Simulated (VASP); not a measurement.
# C (Fd-3m) in VASP: single point with r2SCAN

Aim: the single point of C with r2SCAN.

Program: VASP 6.6.1. These are calculated values, not measurements. Logs are shortened: lines on timing, memory, paths and dates and some standing lists are left out, and cuts for length are marked.

## Step 1: The cell of the first run

The structure is cubic, space group Fd-3m (No. 227). The conventional cell has a = 3.560 Å, b = 3.560 Å, c = 3.560 Å, α = 90.00°, β = 90.00°, γ = 90.00°. Within 2.1 Å of C (site symmetry -43m) lie 4 C at 1.54 Å.

## Step 2: Single point, r2SCAN

POSCAR reads:

```
C
1.0
    0.0000000000      1.7800099145      1.7800099145
    1.7800099145      0.0000000000      1.7800099145
    1.7800099145      1.7800099145      0.0000000000
C
2
Direct
    0.0000000000      0.0000000000      0.0000000000
    0.2500000000      0.2500000000      0.2500000000
```

INCAR.step1 reads:

```
PREC = Accurate
ENCUT = 1430
ISMEAR = 0
SIGMA = 0.1
LREAL = False
LASPH = True
NELM = 120
NBANDS = 11
GGA = PE
ALGO = Normal
EDIFF = 1E-5
LWAVE = True
LCHARG = False
GGA_COMPAT = False
```

INCAR.step2 reads:

```
PREC = Accurate
ENCUT = 1430
EDIFF = 1E-6
ISMEAR = 0
SIGMA = 0.1
LREAL = False
LASPH = True
NELM = 120
ALGO = Normal
ISIF = 2
LWAVE = False
LCHARG = False
METAGGA = R2SCAN
LMIXTAU = True
NBANDS = 11
ISTART = 1
GGA_COMPAT = False
```

KPOINTS reads:

```
regular mesh
0
Gamma
  8 8 8
```

Potentials or basis: VASP PAW PBE potentials, release 64 (C_h).

The run is started by

```sh
cat potpaw_PBE.64/C_h/POTCAR > POTCAR
cp INCAR.step1 INCAR
mpirun -np 1 vasp_std > vasp.out
cp INCAR.step2 INCAR
mpirun -np 1 vasp_std > vasp.out
```

OUTCAR:

```text
PREC = Accurate
   ENCUT = 1430
   EDIFF = 1E-6
   ISMEAR = 0
   LREAL = False
   LASPH = True
   NELM = 120
   ISIF = 2
   METAGGA = R2SCAN
   ISTART = 1

 ion  position               nearest neighbor table
   1  0.000  0.000  0.000-
   2  0.250  0.250  0.250-

  LATTYP: Found a face centered cubic cell.
 ALAT       =     3.5600198290

  Lattice vectors:

 A1 = (   0.0000000000,   1.7800099145,   1.7800099145)
 A2 = (   1.7800099145,   0.0000000000,   1.7800099145)
 A3 = (   1.7800099145,   1.7800099145,   0.0000000000)

Analysis of symmetry for initial positions (statically):
=====================================================================
 Subroutine PRICEL returns:
 Original cell was already a primitive cell.

 Routine SETGRP: Setting up the symmetry group for a
 face centered cubic supercell.

 Subroutine GETGRP returns: Found 48 space group operations
 (whereof 24 operations were pure point group operations)
 out of a pool of 48 trial point group operations.

The static configuration has the point symmetry T_d .
 The point group associated with its full space group is O_h .

Analysis of symmetry for dynamics (positions and initial velocities):
=====================================================================
 Subroutine PRICEL returns:
 Original cell was already a primitive cell.

 Routine SETGRP: Setting up the symmetry group for a
 face centered cubic supercell.

 Subroutine GETGRP returns: Found 48 space group operations
 (whereof 24 operations were pure point group operations)
 out of a pool of 48 trial point group operations.

The dynamic configuration has the point symmetry T_d .
 The point group associated with its full space group is O_h .

 Subroutine INISYM returns: Found 48 space group operations
 (whereof 24 operations are pure point group operations),
 and found     1 'primitive' translations

----------------------------------------------------------------------------------------

                                     Primitive cell

  volume of cell :      11.2797

  direct lattice vectors                    reciprocal lattice vectors
     0.000000000  1.780009914  1.780009914    -0.280897312  0.280897312  0.280897312
     1.780009914  0.000000000  1.780009914     0.280897312 -0.280897312  0.280897312
     1.780009914  1.780009914  0.000000000     0.280897312  0.280897312 -0.280897312

  length of vectors
     2.517314162  2.517314162  2.517314162     0.486528416  0.486528416  0.486528416

  position of ions in fractional coordinates (direct lattice)
     0.000000000  0.000000000  0.000000000
     0.250000000  0.250000000  0.250000000

  ion indices of the primitive-cell ions
   primitive index   ion index
                 1           1
                 2           2

----------------------------------------------------------------------------------------

 KPOINTS: regular mesh

Automatic generation of k-mesh.
 Grid dimensions read from file:
 generate k-points for:    8    8    8

 Generating k-lattice:

  Cartesian coordinates                     Fractional coordinates (reciprocal lattice)
    -0.035112164  0.035112164  0.035112164     0.125000000  0.000000000  0.000000000
     0.035112164 -0.035112164  0.035112164     0.000000000  0.125000000  0.000000000
     0.035112164  0.035112164 -0.035112164     0.000000000  0.000000000  0.125000000

  Length of vectors
     0.060816052  0.060816052  0.060816052

  Shift w.r.t. Gamma in fractional coordinates (k-lattice)
     0.000000000  0.000000000  0.000000000

 Subroutine IBZKPT returns following result:
 ===========================================

 Found     29 irreducible k-points:

 Following reciprocal coordinates:
            Coordinates               Weight
  0.000000  0.000000  0.000000      1.000000
  0.125000  0.000000  0.000000      8.000000
  0.250000  0.000000  0.000000      8.000000
  0.375000  0.000000  0.000000      8.000000
  0.500000  0.000000  0.000000      4.000000
  0.125000  0.125000  0.000000      6.000000
[... 16 lines left out ...]
  0.500000  0.250000  0.125000     48.000000
 -0.375000  0.250000  0.125000     24.000000
 [... further k-points ...]
   k-points           NKPTS =     29   k-points in BZ     NKDIM =     29   number of bands    NBANDS=     11
   number of dos      NEDOS =    301   number of ions     NIONS =      2
   total plane-waves  NPLWV =  32768
   dimension x,y,z NGX =    32 NGY =   32 NGZ =   32
   dimension x,y,z NGXF=    64 NGYF=   64 NGZF=   64
   ions per type =               2
   NGX,Y,Z   is equivalent  to a cutoff of  21.13, 21.13, 21.13 a.u.
   NGXF,Y,Z  is equivalent  to a cutoff of  42.27, 42.27, 42.27 a.u.
 SYSTEM =  unknown system
   PREC   = accura    normal or accurate (medium, high low for compatibility)
   ISTART =      1    job   : 0-new  1-cont  2-samecut
   ICHARG =      0    charge: 1-file 2-atom 10-const
   ISPIN  =      1    spin polarized calculation?
   LNONCOLLINEAR =      F non collinear calculations
   LSORBIT =      F    spin-orbit coupling
   LASPH  =      T    aspherical Exc in radial PAW
   ENCUT  = 1430.0 eV 105.10 Ry   10.25 a.u.   7.76  7.76  7.76*2*pi/ulx,y,z
   NELM   =    120;   NELMIN=  2; NELMDL=  0     # of ELM steps
   EDIFF  = 0.1E-05   stopping-criterion for ELM
   LREAL  =      F    real-space projection
   EDIFFG = 0.1E-04   stopping-criterion for IOM
   NSW    =      0    number of steps for IOM
   IBRION =     -1    ionic relax: 0-MD 1-quasi-New 2-CG
   NFREE  =      0    steps in history (QN), initial steepest desc. (CG)
   ISIF   =      2    stress and relaxation
   ISYM   =      2    0-nonsym 1-usesym 2-fastsym
   POTIM  = 0.5000    time-step for ionic-motion
   TEBEG  =    0.0;   TEEND  =   0.0 temperature during run
   PSTRESS=    0.0 pullay stress
   NELECT =       8.0000    total number of electrons
   NUPDOWN=      -1.0000    fix difference up-down
   EMIN   =  10.00;   EMAX   =-10.00  energy-range for DOS
   EFERMI =   0.00;   METHOD = LEGACY
   ISMEAR =     0;   SIGMA  =   0.10  broadening in eV -4-tet -1-fermi 0-gaus
   EFERMI_NEDOS =   21; number of points for ismear=-14 and -15
   IALGO  =     38    algorithm
   IMIX   =      4    mixing-type and parameters
     AMIX     =   0.40;   BMIX     =  1.00
     AMIX_MAG =   1.60;   BMIX_MAG =  1.00
  volume/ion in A,a.u.               =       5.64        38.06
  Fermi-wavevector in a.u.,A,eV,Ry     =   1.459954  2.758912 29.000338  2.131465
  Thomas-Fermi vector in A             =   2.576460
   LORBIT       =      0    0 simple, 1 ext, 2 COOP (PROOUT), +10 PAW based schemes
   METAGGA = R2SCAN    functional components
   LHFCALC =     F    Hartree Fock is set to
   AEXX    =    0.0000 exact exchange contribution
   IVDW    =     0    specifies the selected vdW correction
   LEPSILON=     F    determine dielectric tensor
   LRPA    =     F    only Hartree local field effects (RPA)
 non-spin polarized calculation
 Gauss-broadening in eV      SIGMA  =   0.10
  energy-cutoff  :     1430.00
  volume of cell :       11.28
 maximum number of plane-waves:      1411
   NGX = 15   NGY = 15   NGZ = 15

 number of electron       8.0000000 magnetization

 Free energy of the ion-electron system (eV)
  ---------------------------------------------------
  ext. energy  EPLUGINS =         0.00000000
  ---------------------------------------------------
  free energy    TOTEN  =       -19.72174814 eV

  energy without entropy =      -19.72174814  energy(sigma->0) =      -19.72174814

 E-fermi :  11.5633     XC(G=0): -14.3007

 val. band max:       10.9970681470   @ k =   0.0000   0.0000   0.0000
 cond. band min:      15.3657539602   @ k =   0.3750   0.3750   0.0000
 fundamental gap:      4.3686858131
 Fermi energy:        11.5633322894

 k-point     1 :       0.0000    0.0000    0.0000
  band No.  band energies     occupation
      1     -11.7503      2.00000
      2      10.9971      2.00000
      3      10.9971      2.00000
      4      10.9971      2.00000
      5      16.8921      0.00000
      6      16.8921      0.00000
      7      16.8921      0.00000
      8      24.9854      0.00000
      9      31.4744      0.00000
     10      38.4114      0.00000
     11      38.4114      0.00000

 k-point     2 :       0.1250    0.0000    0.0000
  band No.  band energies     occupation
      1     -11.2974      2.00000
      2       8.4124      2.00000
      3      10.3004      2.00000
      4      10.3004      2.00000
      5      17.8117      0.00000
      6      17.8117      0.00000
      7      18.2649      0.00000
      8      25.4297      0.00000
      9      32.1772      0.00000
     10      35.4166      0.00000
     11      35.4166      0.00000

 k-point     3 :       0.2500    0.0000    0.0000
  band No.  band energies     occupation
      1      -9.9538      2.00000
      2       3.9818      2.00000
      3       9.1363      2.00000
      4       9.1363      2.00000
      5      19.2411      0.00000
      6      19.2411      0.00000
      7      19.5631      0.00000
      8      26.5550      0.00000
      9      32.9797      0.00000
     10      34.3260      0.00000
     11      34.3260      0.00000

 k-point     4 :       0.3750    0.0000    0.0000
  band No.  band energies     occupation
      1      -7.7985      2.00000
      2      -0.3159      2.00000
      3       8.3049      2.00000
      4       8.3049      2.00000
      5      19.8632      0.00000
      6      19.8632      0.00000
      7      20.0917      0.00000
      8      27.5226      0.00000
      9      33.4516      0.00000
     10      36.1137      0.00000
     11      36.1137      0.00000

 k-point     5 :       0.5000    0.0000    0.0000
  band No.  band energies     occupation
      1      -5.7743      2.00000
      2      -3.0889      2.00000
      3       8.0155      2.00000
      4       8.0155      2.00000
      5      19.9341      0.00000
      6      19.9341      0.00000
      7      20.2304      0.00000
      8      27.7833      0.00000
      9      34.2875      0.00000
     10      36.6106      0.00000
     11      38.2794      0.00000
[... 211 lines left out ...]
 k-point    21 :       0.5000    0.5000    0.0000
  band No.  band energies     occupation
      1      -2.6095      2.00000
      2      -2.6095      2.00000
      3       4.3209      2.00000
      4       4.3209      2.00000
      5      16.0345      0.00000
      6      16.0345      0.00000
      7      29.0034      0.00000
      8      29.0034      0.00000
      9      35.7334      0.00000
     10      35.7334      0.00000
     11      44.8785      0.00000

 k-point    22 :       0.3750    0.2500    0.1250
  band No.  band energies     occupation
      1      -8.7744      2.00000
      2       4.0302      2.00000
      3       5.1706      2.00000
      4       7.9185      2.00000
      5      17.9454      0.00000
      6      21.6429      0.00000
      7      23.3139      0.00000
      8      23.3952      0.00000
      9      32.7465      0.00000
     10      33.9751      0.00000
     11      37.9390      0.00000

 k-point    23 :       0.5000    0.2500    0.1250
  band No.  band energies     occupation
      1      -6.6602      2.00000
      2       0.5319      2.00000
      3       4.3250      2.00000
      4       6.6646      2.00000
      5      19.4319      0.00000
      6      21.1958      0.00000
      7      24.1090      0.00000
      8      25.1900      0.00000
      9      32.4322      0.00000
     10      34.5695      0.00000
     11      38.5571      0.00000

 k-point    24 :      -0.3750    0.2500    0.1250
  band No.  band energies     occupation
      1      -4.7026      2.00000
      2      -2.0575      2.00000
      3       4.2774      2.00000
      4       6.0314      2.00000
      5      19.8104      0.00000
      6      20.9499      0.00000
      7      24.8436      0.00000
      8      26.8485      0.00000
      9      30.3687      0.00000
     10      36.4314      0.00000
     11      38.6847      0.00000

 [... further k-points ...]

------------------------ aborting loop because EDIFF is reached ----------------------------------------

  FORCE on cell =-STRESS in cart. coord.  units (eV):
  Direction    XX          YY          ZZ          XY          YZ          ZX
  --------------------------------------------------------------------------------------
  -------------------------------------------------------------------------------------
  Total       -0.0369238     -0.0369238     -0.0369238      0.0000000     -0.0000000      0.0000000
  in kB       -5.2446895     -5.2446895     -5.2446895      0.0000000     -0.0000000      0.0000000
  external PRESSURE =      -5.2446895 kB  Pullay stress =       0.0000000 kB

 VOLUME and BASIS-vectors are now :
 -----------------------------------------------------------------------------
  energy-cutoff  :     1430.00
  volume of cell :       11.28
      direct lattice vectors                 reciprocal lattice vectors
     0.000000000  1.780009914  1.780009914    -0.280897312  0.280897312  0.280897312
     1.780009914  0.000000000  1.780009914     0.280897312 -0.280897312  0.280897312
     1.780009914  1.780009914  0.000000000     0.280897312  0.280897312 -0.280897312

 POSITION                                       TOTAL-FORCE (eV/Angst)
 -----------------------------------------------------------------------------------
      0.00000      0.00000      0.00000         0.000000      0.000000      0.000000
      0.89000      0.89000      0.89000        -0.000000     -0.000000     -0.000000
 -----------------------------------------------------------------------------------
    total drift:                               -0.000000      0.000000      0.000000

  FREE ENERGIE OF THE ION-ELECTRON SYSTEM (eV)
  ---------------------------------------------------
  free  energy   TOTEN  =       -19.7217481437 eV

  energy  without entropy=      -19.7217481437  energy(sigma->0) =      -19.72174814
```

It took 19 s on 1 thread of Intel Xeon 6975P-C (Granite Rapids), shared host; peak memory 0.17 GiB.

Results:

| Property | Result |
| --- | --- |
| Free energy | -19.7217 eV |
| Pressure | -0.5 GPa |
| Band gap on the k mesh | 4.37 eV (least direct gap 5.89 eV) |

Caveat: the PAW data sets were made with another functional, which shifts forces and pressure a little. A k mesh can miss the band edges.
